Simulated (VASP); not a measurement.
# NaCl in VASP: a series of runs, part 2 of 2

VASP 6.6.1. The steps go on from the part before.

**4. Single point, r2SCAN (epitaxial xy strain +1.0%)**

POSCAR

```
NaCl
1.0
    0.0000000000      2.8307258186      2.7936053146
    2.8307258186      0.0000000000      2.7936053146
    2.8307258186      2.8307258186      0.0000000000
Na Cl
1 1
Direct
    0.0000000000      0.0000000000      0.0000000000
    0.5000000000      0.5000000000      0.5000000000
```

INCAR.step1

```
SYSTEM = NaCl
ALGO = Normal
EDIFF = 1E-4
ENCUT = 520
GGA = PE
ISMEAR = 0
LASPH = .True.
LCHARG = .False.
LREAL = .False.
LWAVE = .True.
NBANDS = 14
NELM = 80
PREC = Accurate
SIGMA = 0.01
```

INCAR.step2

```
SYSTEM = NaCl
ALGO = Normal
EDIFF = 1E-7
ENCUT = 520
ISIF = 2
ISMEAR = 0
ISTART = 1
LASPH = .True.
LCHARG = .False.
LMIXTAU = .True.
LREAL = .False.
LWAVE = .False.
METAGGA = R2SCAN
NBANDS = 14
NELM = 80
PREC = Accurate
SIGMA = 0.01
```

KPOINTS

```
k-points
0
Gamma
  8 8 8
  0 0 0
```

Potentials or basis: VASP PAW PBE potentials, release 64 (Na_pv, Cl).

On the command line:

```bash
$ cat potpaw_PBE.64/Na_pv/POTCAR potpaw_PBE.64/Cl/POTCAR > POTCAR
$ cp INCAR.step1 INCAR
$ mpirun -np 1 vasp_std > vasp.out
$ cp INCAR.step2 INCAR
$ mpirun -np 1 vasp_std > vasp.out
```

OUTCAR:

```text
SYSTEM = NaCl
   EDIFF = 1E-7
   ENCUT = 520
   ISIF = 2
   ISMEAR = 0
   ISTART = 1
   LASPH = .True.
   LREAL = .False.
   METAGGA = R2SCAN
   NELM = 80
   PREC = Accurate

 ion  position               nearest neighbor table
   1  0.000  0.000  0.000-
   2  0.500  0.500  0.500-

  LATTYP: Found a body centered tetragonal cell.
 ALAT       =     4.0032508440
 C/A-ratio  =     1.3956683822

  Lattice vectors:

 A1 = (   0.0000000000,  -2.8307258186,  -2.7936053146)
 A2 = (   0.0000000000,   2.8307258186,  -2.7936053146)
 A3 = (   2.8307258186,   0.0000000000,   2.7936053146)

Analysis of symmetry for initial positions (statically):
=====================================================================
 Subroutine PRICEL returns:
 Original cell was already a primitive cell.

 Routine SETGRP: Setting up the symmetry group for a
 body centered tetragonal supercell.

 Subroutine GETGRP returns: Found 16 space group operations
 (whereof 16 operations were pure point group operations)
 out of a pool of 16 trial point group operations.

The static configuration has the point symmetry D_4h.

Analysis of symmetry for dynamics (positions and initial velocities):
=====================================================================
 Subroutine PRICEL returns:
 Original cell was already a primitive cell.

 Routine SETGRP: Setting up the symmetry group for a
 body centered tetragonal supercell.

 Subroutine GETGRP returns: Found 16 space group operations
 (whereof 16 operations were pure point group operations)
 out of a pool of 16 trial point group operations.

The dynamic configuration has the point symmetry D_4h.

 Subroutine INISYM returns: Found 16 space group operations
 (whereof 16 operations are pure point group operations),
 and found     1 'primitive' translations

----------------------------------------------------------------------------------------
[... 116 lines left out ...]
  Thomas-Fermi vector in A             =   2.247748
   LORBIT       =      0    0 simple, 1 ext, 2 COOP (PROOUT), +10 PAW based schemes
   METAGGA = R2SCAN    functional components
   LHFCALC =     F    Hartree Fock is set to
   AEXX    =    0.0000 exact exchange contribution
   IVDW    =     0    specifies the selected vdW correction
   LEPSILON=     F    determine dielectric tensor
   LRPA    =     F    only Hartree local field effects (RPA)
 non-spin polarized calculation
 Gauss-broadening in eV      SIGMA  =   0.01
  energy-cutoff  :      520.00
  volume of cell :       44.77
 maximum number of plane-waves:      1243
 NGX is ok and might be reduce to    30

 number of electron      13.9999999 magnetization

 Free energy of the ion-electron system (eV)
  ---------------------------------------------------
  ext. energy  EPLUGINS =         0.00000000
  ---------------------------------------------------
  free energy    TOTEN  =       -13.78758493 eV

  energy without entropy =      -13.78758493  energy(sigma->0) =      -13.78758493

 E-fermi :  -1.0195     XC(G=0):  -8.6523

 val. band max:       -1.1508571581   @ k =   0.0000   0.0000   0.0000
 cond. band min:       4.7743947776   @ k =   0.0000   0.0000   0.0000
 fundamental gap:      5.9252519357
 Fermi energy:        -1.0194923997

 k-point     1 :       0.0000    0.0000    0.0000
  band No.  band energies     occupation
      1     -22.6699      2.00000
      2     -22.6696      2.00000
      3     -22.6679      2.00000
      4     -14.3805      2.00000
      5      -1.1609      2.00000
      6      -1.1509      2.00000
      7      -1.1509      2.00000
      8       4.7744      0.00000
      9      10.5761      0.00000
     10      10.5761      0.00000
     11      10.6750      0.00000
     12      12.7781      0.00000
     13      12.9412      0.00000
     14      14.4566      0.00000
[... 377 lines left out ...]
      1     -22.6896      2.00000
      2     -22.6727      2.00000
      3     -22.6710      2.00000
      4     -14.1079      2.00000
      5      -2.6406      2.00000
      6      -1.4997      2.00000
      7      -1.4513      2.00000
      8       7.0118      0.00000
      9       9.3548      0.00000
     10      10.2779      0.00000
     11      11.2380      0.00000
     12      13.2282      0.00000
     13      14.5756      0.00000
     14      16.1876      0.00000

 [... further k-points ...]
[... 5 lines left out ...]
  --------------------------------------------------------------------------------------
  -------------------------------------------------------------------------------------
  Total       -0.2299417     -0.2299417     -0.0596905      0.0000000     -0.0000000      0.0000000
  in kB       -8.2288237     -8.2288237     -2.1361191      0.0000000     -0.0000000      0.0000000
  external PRESSURE =      -6.1979221 kB  Pullay stress =       0.0000000 kB

 VOLUME and BASIS-vectors are now :
 -----------------------------------------------------------------------------
  energy-cutoff  :      520.00
  volume of cell :       44.77
      direct lattice vectors                 reciprocal lattice vectors
     0.000000000  2.830725819  2.793605315    -0.176633144  0.176633144  0.178980186
     2.830725819  0.000000000  2.793605315     0.176633144 -0.176633144  0.178980186
     2.830725819  2.830725819  0.000000000     0.176633144  0.176633144 -0.178980186

 POSITION                                       TOTAL-FORCE (eV/Angst)
 -----------------------------------------------------------------------------------
      0.00000      0.00000      0.00000         0.000000      0.000000     -0.000000
      2.83073      2.83073      2.79361         0.000000     -0.000000      0.000000
 -----------------------------------------------------------------------------------
    total drift:                               -0.000000      0.000000      0.000000

  FREE ENERGIE OF THE ION-ELECTRON SYSTEM (eV)
  ---------------------------------------------------
  free  energy   TOTEN  =       -13.7875849276 eV

  energy  without entropy=      -13.7875849276  energy(sigma->0) =      -13.78758493
```

OUTCAR.step1:

```text
SYSTEM = NaCl
   EDIFF = 1E-4
   ENCUT = 520
   GGA = PE
   ISMEAR = 0
   LASPH = .True.
   LREAL = .False.
[... 630 lines left out ...]
      0.00000      0.00000      0.00000         0.000000      0.000000      0.000000
      2.83073      2.83073      2.79361        -0.000000     -0.000000      0.000000
 -----------------------------------------------------------------------------------
    total drift:                               -0.000000      0.000000      0.000000

  FREE ENERGIE OF THE ION-ELECTRON SYSTEM (eV)
  ---------------------------------------------------
  free  energy   TOTEN  =        -6.7735743545 eV

  energy  without entropy=       -6.7735743545  energy(sigma->0) =       -6.77357435
```

OSZICAR.step1:

```text
N       E                     dE             d eps       ncg     rms          rms(c)
DAV:   1     0.102214732091E+03    0.10221E+03   -0.70747E+03  1664   0.100E+03
DAV:   2     0.161792651349E+01   -0.10060E+03   -0.91937E+02  1810   0.273E+02
DAV:   3    -0.682961677776E+01   -0.84475E+01   -0.83943E+01  2150   0.727E+01
DAV:   4    -0.696836043203E+01   -0.13874E+00   -0.13869E+00  1982   0.998E+00
DAV:   5    -0.697140299068E+01   -0.30426E-02   -0.30423E-02  2180   0.152E+00    0.215E+00
DAV:   6    -0.677942528939E+01    0.19198E+00   -0.31926E-01  2066   0.327E+00    0.160E+00
DAV:   7    -0.676789736894E+01    0.11528E-01   -0.81682E-02  2236   0.164E+00    0.110E+00
DAV:   8    -0.677358795262E+01   -0.56906E-02   -0.99724E-03  1874   0.856E-01    0.301E-01
DAV:   9    -0.677346832679E+01    0.11963E-03   -0.21922E-04  2084   0.114E-01    0.165E-01
DAV:  10    -0.677358613809E+01   -0.11781E-03   -0.33348E-04  1916   0.141E-01    0.697E-02
DAV:  11    -0.677357435448E+01    0.11784E-04   -0.19524E-05  1204   0.417E-02
   1 F= -.67735744E+01 E0= -.67735744E+01  d E =-.509100E-56
```

It took 1.8 min on 1 thread of AMD EPYC 9R45 (Zen 5), shared host; peak memory 0.15 GiB.

Results:

```yaml
Free_energy: -13.7876 eV
Pressure: -0.6 GPa
Band_gap_on_the_k_mesh: 5.93 eV
```

Levels at points of the mesh, in eV from the valence-band top:
| k point | band 4 | band 5 | band 6 | band 7 | band 8 | band 9 | band 10 | band 11 |
| --- | --- | --- | --- | --- | --- | --- | --- | --- |
| (0.00, 0.00, 0.00) | -13.23 | -0.01 | 0.00 | 0.00 | 5.93 | 11.73 | 11.73 | 11.83 |
| (0.50, 0.00, 0.00) | -12.89 | -1.93 | -0.29 | -0.27 | 7.94 | 11.63 | 11.70 | 11.84 |
| (0.50, 0.50, 0.00) | -12.83 | -1.68 | -0.63 | -0.63 | 8.44 | 8.57 | 12.30 | 15.87 |
| (0.50, 0.00, 0.50) | -12.84 | -1.69 | -0.62 | -0.58 | 8.45 | 8.63 | 12.18 | 15.86 |

Caveat: the cell differs from its parent crystal (epitaxial xy strain +1.0%); the PAW data sets were made with another functional, which shifts forces and pressure a little. A k mesh can miss the band edges.

**5. Single point, r2SCAN (uniaxial x strain +2.0%)**

POSCAR

```
NaCl
1.0
    0.0000000000      2.8026988303      2.8026988303
    2.8587528070      0.0000000000      2.8026988303
    2.8587528070      2.8026988303      0.0000000000
Na Cl
1 1
Direct
    0.0000000000      0.0000000000      0.0000000000
    0.5000000000      0.5000000000      0.5000000000
```

INCAR.step1

```
  PREC = Accurate
  ENCUT = 520
  ISMEAR = 0
  SIGMA = 0.01
  LREAL = F
  LASPH = T
  NELM = 100
  NBANDS = 14
  GGA = PE
  ALGO = Normal
  EDIFF = 1E-4
  LWAVE = T
  LCHARG = F
```

INCAR.step2

```
  PREC = Accurate
  ENCUT = 520
  EDIFF = 1E-6
  ISMEAR = 0
  SIGMA = 0.01
  LREAL = F
  LASPH = T
  NELM = 100
  ALGO = Normal
  ISIF = 2
  LWAVE = F
  LCHARG = F
  METAGGA = R2SCAN
  LMIXTAU = T
  NBANDS = 14
  ISTART = 1
```

KPOINTS

```
Automatic mesh
0
Gamma
  8 8 8
```

On the command line:

```bash
$ cat potpaw_PBE.64/Na_pv/POTCAR potpaw_PBE.64/Cl/POTCAR > POTCAR
$ cp INCAR.step1 INCAR
$ mpirun -np 1 vasp_std > vasp.out
$ cp INCAR.step2 INCAR
$ mpirun -np 1 vasp_std > vasp.out
```

Run time: 90 s. Hardware: 1 thread of AMD EPYC 9R45 (Zen 5), shared host; peak memory 0.15 GiB.

The run converged. Its results:

```
Free energy            : -13.7862 eV
Pressure               : -0.7 GPa
Band gap on the k mesh : 5.91 eV
```

Stress tensor (GPa, compression positive):
```
-1.23  0.00  0.00
 0.00 -0.40  0.00
 0.00  0.00 -0.40
```

Levels at points of the mesh, in eV from the valence-band top:
```tsv
k point	band 5	band 6	band 7	band 8	band 9	band 10
(0.00, 0.00, 0.00)	-0.01	-0.01	0.00	5.91	11.65	11.80
(0.50, 0.00, 0.00)	-1.93	-0.30	-0.27	7.93	11.59	11.66
(0.50, 0.50, 0.00)	-1.68	-0.66	-0.60	8.43	8.58	12.25
(0.00, 0.50, 0.50)	-1.70	-0.59	-0.59	8.44	8.66	12.06
```

Caveat: the cell differs from its parent crystal (uniaxial x strain +2.0%); the PAW data sets were made with another functional, which shifts forces and pressure a little. A k mesh can miss the band edges.

**6. Overview**

```tsv
level	cell	smearing	gap on the mesh (eV)	pressure (GPa)
PBE	a = 3.964, b = 4.003, c = 4.003 Å, angles 59.3, 60.3, 60.3°, 2 atoms	fermi-dirac 0.02 eV	5.09	0.7
PBE	a = 3.950 Å, angles 61.6°, 2 atoms	fermi-dirac 0.02 eV	5.00	0.6
r2SCAN	a = 3.977, b = 3.977, c = 4.003 Å, angles 59.8, 59.8, 60.4°, 2 atoms	gaussian 0.01 eV	5.93	-0.6
r2SCAN	a = 3.964, b = 4.003, c = 4.003 Å, angles 59.3, 60.3, 60.3°, 2 atoms	gaussian 0.01 eV	5.91	-0.7
```

Alike in all rows: task single point; potentials or basis VASP PAW PBE potentials, release 64 (Na_pv, Cl); no spin polarisation; k mesh 8 × 8 × 8; cutoff (eV) 520.

Caveats: the PAW data sets were made with another functional, which shifts forces and pressure a little (at least some runs).

Absolute energies hang on the potentials; compare differences alone.
